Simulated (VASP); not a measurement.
# Ir (P6_3/mmc) in VASP: a series of runs

The runs below take Ir through single point, relaxation of cell and atoms, with PBEsol.

All numbers are computed with VASP 6.6.1; they aren't measurements. Logs are shortened: lines on timing, memory, paths and dates and some standing lists are left out, and cuts for length are marked.

### Step 1. The cell of the first run

It takes space group P6_3/mmc (No. 194, hexagonal). The conventional cell has a = 2.731 Å, b = 2.731 Å, c = 4.369 Å, α = 90.00°, β = 90.00°, γ = 120.00°. Ir (site symmetry -6m2) has 12 Ir at 2.69 to 2.73 Å within 3.6 Å.

This isn't the form of Ir at room conditions, which is fcc.

### Step 2. Single point, PBEsol

INCAR

```
SYSTEM = Ir
PREC = Accurate
ENCUT = 560
EDIFF = 1E-6
ISMEAR = 0
SIGMA = 0.1
LREAL = .False.
LASPH = .True.
NELM = 120
ALGO = Normal
ISIF = 2
LWAVE = .False.
LCHARG = .False.
GGA = PS
NBANDS = 24
GGA_COMPAT = .False.
```

KPOINTS

```
Automatic mesh
0
Gamma
  6 6 4
  0 0 0
```

POSCAR

```
Ir
1.0
    2.7311888089      0.0000000000      0.0000000000
   -1.3655944044      2.3652788910      0.0000000000
    0.0000000000      0.0000000000      4.3691682642
Ir
2
Direct
    0.3333333333      0.6666666667      0.2500000000
    0.6666666667      0.3333333333      0.7500000000
```

Potentials or basis: VASP PAW PBE potentials, release 64 (Ir_sv_GW).

Started as:

```bash
$ cat potpaw_PBE.64/Ir_sv_GW/POTCAR > POTCAR
$ mpirun -np 1 vasp_std > vasp.out
```

OUTCAR:

```text
SYSTEM = Ir
   PREC = Accurate
   ENCUT = 560
   EDIFF = 1E-6
   ISMEAR = 0
   LREAL = .False.
   LASPH = .True.
   NELM = 120
   ISIF = 2
   GGA = PS

 ion  position               nearest neighbor table
   1  0.333  0.667  0.250-   2 2.69   2 2.69   2 2.69   2 2.69   2 2.69   2 2.69
   2  0.667  0.333  0.750-   1 2.69   1 2.69   1 2.69   1 2.69   1 2.69   1 2.69

  LATTYP: Found a hexagonal cell.
 ALAT       =     2.7311888089
 C/A-ratio  =     1.5997313148

  Lattice vectors:

 A1 = (   2.7311888089,   0.0000000000,   0.0000000000)
 A2 = (  -1.3655944044,   2.3652788910,   0.0000000000)
 A3 = (   0.0000000000,   0.0000000000,   4.3691682642)

Analysis of symmetry for initial positions (statically):
=====================================================================
 Subroutine PRICEL returns:
 Original cell was already a primitive cell.

 Routine SETGRP: Setting up the symmetry group for a
 hexagonal supercell.

 Subroutine GETGRP returns: Found 24 space group operations
 (whereof 12 operations were pure point group operations)
 out of a pool of 24 trial point group operations.

The static configuration has the point symmetry D_3d.
 The point group associated with its full space group is D_6h.

Analysis of symmetry for dynamics (positions and initial velocities):
=====================================================================
 Subroutine PRICEL returns:
 Original cell was already a primitive cell.

 Routine SETGRP: Setting up the symmetry group for a
 hexagonal supercell.

 Subroutine GETGRP returns: Found 24 space group operations
 (whereof 12 operations were pure point group operations)
 out of a pool of 24 trial point group operations.

The dynamic configuration has the point symmetry D_3d.
 The point group associated with its full space group is D_6h.

 Subroutine INISYM returns: Found 24 space group operations
 (whereof 12 operations are pure point group operations),
 and found     1 'primitive' translations

----------------------------------------------------------------------------------------

                                     Primitive cell

  volume of cell :      28.2249

  direct lattice vectors                    reciprocal lattice vectors
     2.731188809  0.000000000  0.000000000     0.366140926  0.211391562  0.000000000
    -1.365594404  2.365278891  0.000000000     0.000000000  0.422783125  0.000000000
     0.000000000  0.000000000  4.369168264     0.000000000  0.000000000  0.228876514

  length of vectors
     2.731188809  2.731188809  4.369168264     0.422783125  0.422783125  0.228876514

  position of ions in fractional coordinates (direct lattice)
     0.333333333  0.666666667  0.250000000
     0.666666667  0.333333333  0.750000000

  ion indices of the primitive-cell ions
   primitive index   ion index
                 1           1
                 2           2

----------------------------------------------------------------------------------------

 KPOINTS: Automatic mesh

Automatic generation of k-mesh.
 Grid dimensions read from file:
 generate k-points for:    6    6    4

 Generating k-lattice:

  Cartesian coordinates                     Fractional coordinates (reciprocal lattice)
     0.061023488  0.035231927  0.000000000     0.166666667  0.000000000  0.000000000
     0.000000000  0.070463854  0.000000000     0.000000000  0.166666667  0.000000000
     0.000000000  0.000000000  0.057219128     0.000000000  0.000000000  0.250000000

  Length of vectors
     0.070463854  0.070463854  0.057219128

  Shift w.r.t. Gamma in fractional coordinates (k-lattice)
     0.000000000  0.000000000  0.000000000

 Subroutine IBZKPT returns following result:
 ===========================================

 Found     21 irreducible k-points:

 Following reciprocal coordinates:
            Coordinates               Weight
  0.000000  0.000000  0.000000      1.000000
  0.166667  0.000000  0.000000      6.000000
  0.333333  0.000000  0.000000      6.000000
  0.500000  0.000000  0.000000      3.000000
  0.166667  0.166667  0.000000      6.000000
  0.333333  0.166667  0.000000     12.000000
[... 13 lines left out ...]
  0.333333  0.166667  0.500000     12.000000
  0.333333  0.333333  0.500000      2.000000
   k-points           NKPTS =     21   k-points in BZ     NKDIM =     21   number of bands    NBANDS=     24
   number of dos      NEDOS =    301   number of ions     NIONS =      2
   total plane-waves  NPLWV =  20736
   dimension x,y,z NGX =    24 NGY =   24 NGZ =   36
   dimension x,y,z NGXF=    48 NGYF=   48 NGZF=   72
   ions per type =               2
   NGX,Y,Z   is equivalent  to a cutoff of  14.61, 14.61, 13.70 a.u.
   NGXF,Y,Z  is equivalent  to a cutoff of  29.22, 29.22, 27.40 a.u.
 SYSTEM =  Ir
   PREC   = accura    normal or accurate (medium, high low for compatibility)
   ISTART =      0    job   : 0-new  1-cont  2-samecut
   ICHARG =      2    charge: 1-file 2-atom 10-const
   ISPIN  =      1    spin polarized calculation?
   LNONCOLLINEAR =      F non collinear calculations
   LSORBIT =      F    spin-orbit coupling
   LASPH  =      T    aspherical Exc in radial PAW
   ENCUT  =  560.0 eV  41.16 Ry    6.42 a.u.   5.27  5.27  8.43*2*pi/ulx,y,z
   NELM   =    120;   NELMIN=  2; NELMDL= -5     # of ELM steps
   EDIFF  = 0.1E-05   stopping-criterion for ELM
   LREAL  =      F    real-space projection
   EDIFFG = 0.1E-04   stopping-criterion for IOM
   NSW    =      0    number of steps for IOM
   IBRION =     -1    ionic relax: 0-MD 1-quasi-New 2-CG
   NFREE  =      0    steps in history (QN), initial steepest desc. (CG)
   ISIF   =      2    stress and relaxation
   ISYM   =      2    0-nonsym 1-usesym 2-fastsym
   POTIM  = 0.5000    time-step for ionic-motion
   TEBEG  =    0.0;   TEEND  =   0.0 temperature during run
   PSTRESS=    0.0 pullay stress
   NELECT =      34.0000    total number of electrons
   NUPDOWN=      -1.0000    fix difference up-down
   EMIN   =  10.00;   EMAX   =-10.00  energy-range for DOS
   EFERMI =   0.00;   METHOD = LEGACY
   ISMEAR =     0;   SIGMA  =   0.10  broadening in eV -4-tet -1-fermi 0-gaus
   EFERMI_NEDOS =   21; number of points for ismear=-14 and -15
   IALGO  =     38    algorithm
   IMIX   =      4    mixing-type and parameters
     AMIX     =   0.40;   BMIX     =  1.00
     AMIX_MAG =   1.60;   BMIX_MAG =  1.00
  volume/ion in A,a.u.               =      14.11        95.24
  Fermi-wavevector in a.u.,A,eV,Ry     =   1.741901  3.291716 41.283067  3.034220
  Thomas-Fermi vector in A             =   2.814269
   LORBIT       =      0    0 simple, 1 ext, 2 COOP (PROOUT), +10 PAW based schemes
   GGA     = PS    functional components
   LHFCALC =     F    Hartree Fock is set to
   AEXX    =    0.0000 exact exchange contribution
   IVDW    =     0    specifies the selected vdW correction
   LEPSILON=     F    determine dielectric tensor
   LRPA    =     F    only Hartree local field effects (RPA)
 non-spin polarized calculation
 Gauss-broadening in eV      SIGMA  =   0.10
  energy-cutoff  :      560.00
  volume of cell :       28.22
 maximum number of plane-waves:       861
 NGX is ok and might be reduce to    24
   NGX = 11   NGY = 11   NGZ = 17

 number of electron      34.0000000 magnetization

 Free energy of the ion-electron system (eV)
  ---------------------------------------------------
  ext. energy  EPLUGINS =         0.00000000
  ---------------------------------------------------
  free energy    TOTEN  =       -20.63241696 eV

  energy without entropy =      -20.62210630  energy(sigma->0) =      -20.62726163

 E-fermi :  12.7357     XC(G=0): -14.7214

 val. band max:       12.6791716234   @ k =   0.5000   0.0000   0.2500
 cond. band min:      12.8523834064   @ k =   0.1667   0.0000   0.5000
 fundamental gap:      0.1732117830
 Fermi energy:        12.7356557658

 k-point     1 :       0.0000    0.0000    0.0000
  band No.  band energies     occupation
      1     -80.2389      2.00000
      2     -80.1669      2.00000
      3     -37.4872      2.00000
      4     -36.7308      2.00000
      5     -36.7308      2.00000
      6     -36.6498      2.00000
[... 16 lines left out ...]
     23      28.7108      0.00000
     24      29.7640      0.00000

 k-point     2 :       0.1667    0.0000    0.0000
  band No.  band energies     occupation
      1     -80.2253      2.00000
      2     -80.1614      2.00000
      3     -37.4201      2.00000
      4     -36.8727      2.00000
      5     -36.7777      2.00000
      6     -36.7515      2.00000
[... 16 lines left out ...]
     23      29.5358      0.00000
     24      30.2883      0.00000

 k-point     3 :       0.3333    0.0000    0.0000
  band No.  band energies     occupation
      1     -80.1941      2.00000
      2     -80.1524      2.00000
      3     -37.2565      2.00000
      4     -37.1556      2.00000
      5     -37.0312      2.00000
      6     -36.8652      2.00000
[... 16 lines left out ...]
     23      26.3927      0.00000
     24      27.1115      0.00000

 k-point     4 :       0.5000    0.0000    0.0000
  band No.  band energies     occupation
      1     -80.1750      2.00000
      2     -80.1516      2.00000
      3     -37.2971      2.00000
      4     -37.1653      2.00000
      5     -37.1351      2.00000
      6     -36.9071      2.00000
[... 16 lines left out ...]
     23      23.9789      0.00000
     24      24.0429      0.00000

 k-point     5 :       0.1667    0.1667    0.0000
  band No.  band energies     occupation
      1     -80.2023      2.00000
      2     -80.1538      2.00000
      3     -37.3033      2.00000
      4     -37.0258      2.00000
      5     -37.0040      2.00000
      6     -36.8208      2.00000
[... 370 lines left out ...]
 k-point    19 :       0.1667    0.1667    0.5000
  band No.  band energies     occupation
      1     -80.1783      2.00000
      2     -80.1783      2.00000
      3     -37.1944      2.00000
      4     -37.1944      2.00000
      5     -36.8523      2.00000
      6     -36.8523      2.00000
[... 16 lines left out ...]
     23      28.6190      0.00000
     24      28.6190      0.00000

 k-point    20 :       0.3333    0.1667    0.5000
  band No.  band energies     occupation
      1     -80.1631      2.00000
      2     -80.1631      2.00000
      3     -37.3111      2.00000
      4     -37.3111      2.00000
      5     -36.9394      2.00000
      6     -36.9394      2.00000
[... 16 lines left out ...]
     23      26.4240      0.00000
     24      26.4240      0.00000

 k-point    21 :       0.3333    0.3333    0.5000
  band No.  band energies     occupation
      1     -80.1580      2.00000
      2     -80.1580      2.00000
      3     -37.2726      2.00000
      4     -37.2726      2.00000
      5     -37.0623      2.00000
      6     -37.0623      2.00000
[... 16 lines left out ...]
     23      22.8109      0.00000
     24      22.8109      0.00000

------------------------ aborting loop because EDIFF is reached ----------------------------------------

  FORCE on cell =-STRESS in cart. coord.  units (eV):
  Direction    XX          YY          ZZ          XY          YZ          ZX
  --------------------------------------------------------------------------------------
  -------------------------------------------------------------------------------------
  Total       -0.3060889     -0.3060889     -0.3200254     -0.0000000     -0.0000000      0.0000000
  in kB      -17.3750211    -17.3750211    -18.1661212     -0.0000000     -0.0000000      0.0000000
  external PRESSURE =     -17.6387211 kB  Pullay stress =       0.0000000 kB

 VOLUME and BASIS-vectors are now :
 -----------------------------------------------------------------------------
  energy-cutoff  :      560.00
  volume of cell :       28.22
      direct lattice vectors                 reciprocal lattice vectors
     2.731188809  0.000000000  0.000000000     0.366140926  0.211391562  0.000000000
    -1.365594404  2.365278891  0.000000000     0.000000000  0.422783125  0.000000000
     0.000000000  0.000000000  4.369168264     0.000000000  0.000000000  0.228876514

 POSITION                                       TOTAL-FORCE (eV/Angst)
 -----------------------------------------------------------------------------------
     -0.00000      1.57685      1.09229         0.000000      0.000000      0.000000
      1.36559      0.78843      3.27688        -0.000000     -0.000000      0.000000
 -----------------------------------------------------------------------------------
    total drift:                                0.000000     -0.000000      0.000000

  FREE ENERGIE OF THE ION-ELECTRON SYSTEM (eV)
  ---------------------------------------------------
  free  energy   TOTEN  =       -20.6324169586 eV

  energy  without entropy=      -20.6221062975  energy(sigma->0) =      -20.62726163
```

Wall time 11 s (1 thread of AMD EPYC 9R45 (Zen 5), shared host); peak memory 0.13 GiB.

What came out:

```
Free energy            : -20.6324 eV
Pressure               : -1.8 GPa
Band gap on the k mesh : zero (bands 17 and 18 overlap by 3.40 eV)
```

Stress tensor (GPa, compression positive):
```
-1.74  0.00  0.00
 0.00 -1.74  0.00
 0.00  0.00 -1.82
```

Levels at points of the mesh, in eV from the Fermi level:
| k point | band 14 | band 15 | band 16 | band 17 | band 18 | band 19 | band 20 | band 21 |
| --- | --- | --- | --- | --- | --- | --- | --- | --- |
| (0.00, 0.00, 0.00) | -3.00 | -3.00 | -2.38 | -2.38 | -0.59 | 0.42 | 0.42 | 7.41 |
| (0.50, 0.00, 0.00) | -3.38 | -2.77 | 0.83 | 1.21 | 1.28 | 3.11 | 4.55 | 8.37 |
| (0.00, 0.00, 0.50) | -3.87 | -3.87 | -3.87 | -0.31 | -0.31 | -0.31 | -0.31 | 13.31 |
| (0.50, 0.00, 0.50) | -2.07 | -0.87 | -0.87 | 1.10 | 1.10 | 2.19 | 2.19 | 7.80 |

Caveat: the k points lie up to 0.44 Å⁻¹ apart, too coarse for converged energies and pressures of a metal; the PAW data sets were made with another functional, which shifts forces and pressure a little; spin-orbit coupling is left out, which moves the levels of the heavy elements.

### Step 3. Relaxation of cell and atoms, PBEsol

INCAR

```
SYSTEM = Ir
PREC = Accurate
ENCUT = 600
EDIFF = 1E-7
ISMEAR = 0
SIGMA = 0.1
LREAL = .False.
LASPH = .True.
NELM = 100
ALGO = Fast
ISIF = 3
LWAVE = .False.
LCHARG = .False.
GGA = PS
IBRION = 2
NSW = 80
EDIFFG = -0.015
```

KPOINTS

```
Automatic mesh
0
Gamma
  8 6 6
  0 0 0
```

POSCAR

```
Ir
1.0
    0.0000000000      0.0000000000      4.4079851960
    2.7190233390     -4.7094865702      0.0000000000
    2.7190233391      4.7094865701      0.0000000000
Ir
8
Direct
    0.2500000000      0.3333333333      0.1666666667
    0.2500000000      0.8333333333      0.1666666667
    0.2500000000      0.3333333333      0.6666666667
    0.2500000000      0.8333333333      0.6666666667
    0.7500000000      0.6666666667      0.3333333333
    0.7500000000      0.1666666667      0.3333333333
    0.7500000000      0.6666666667      0.8333333333
    0.7500000000      0.1666666667      0.8333333333
```

Potentials or basis: VASP PAW PBE potentials, release 64 (Ir).

Started as:

```bash
$ cat potpaw_PBE.64/Ir/POTCAR > POTCAR
$ mpirun -np 1 vasp_std > vasp.out
```

It took 13 min on 1 thread of Oxide Virtual Turin-like, shared host; peak memory 0.34 GiB.

Results (log left out):

```yaml
Free_energy: -78.0125 eV
Relaxed_volume: 14.15 Å³/atom
Relaxed_cell: a = 4.424 Å, b = 5.435 Å, c = 5.435 Å, α = 120.00°, β = 90.00°, γ = 90.00°
Space_group_after_relaxing_to_0.1_Å: P6_3/mmc (No. 194)
Energy_gained_by_relaxing: 0.3 meV/atom
Ionic_steps: 5
Pressure_after_relaxing: 0.0 GPa
Band_gap_on_the_k_mesh: zero (bands 36 and 37 overlap by 1.33 eV)
```

Step by step:
```tsv
step	energy change (eV)	largest force (eV/Å)	pressure (GPa)	volume (Å³)
1	0.0000	0.0000	1.05	112.89
2	0.0138	0.0000	-4.06	114.41
3	-0.0018	0.0000	-0.29	113.28
4	-0.0021	0.0000	0.19	113.13
5	-0.0024	0.0000	-0.01	113.19
```

Final structure:
```
Ir
1.0
     0.00000    0.00000    4.42386
     2.71775   -4.70727    0.00000
     2.71775    4.70727    0.00000
Ir
8
Direct
  0.25000 0.33333 0.16667
  0.25000 0.83333 0.16667
  0.25000 0.33333 0.66667
  0.25000 0.83333 0.66667
  0.75000 0.66667 0.33333
  0.75000 0.16667 0.33333
  0.75000 0.66667 0.83333
  0.75000 0.16667 0.83333
```

Levels at points of the mesh, in eV from the Fermi level:
| k point | band 32 | band 33 | band 34 | band 35 | band 36 | band 37 | band 38 | band 39 | band 40 | band 41 |
| --- | --- | --- | --- | --- | --- | --- | --- | --- | --- | --- |
| (0.00, 0.00, 0.00) | 0.28 | 0.28 | 0.75 | 0.75 | 0.75 | 0.97 | 0.97 | 0.97 | 1.16 | 1.16 |
| (0.50, 0.00, 0.00) | -1.01 | -0.47 | -0.47 | -0.47 | -0.47 | 0.99 | 0.99 | 0.99 | 0.99 | 0.99 |
| (0.00, 0.50, 0.00) | -1.94 | -1.43 | -1.43 | -1.16 | -1.16 | 0.45 | 0.45 | 0.60 | 0.60 | 0.77 |
| (0.50, 0.50, 0.00) | -2.64 | -0.50 | -0.50 | -0.50 | -0.50 | 0.32 | 0.32 | 0.32 | 0.32 | 0.78 |

Caveat: the PAW data sets were made with another functional, which shifts forces and pressure a little; spin-orbit coupling is left out, which moves the levels of the heavy elements.

The gap in the log of VASP goes by the Fermi energy; the results here count the filled bands.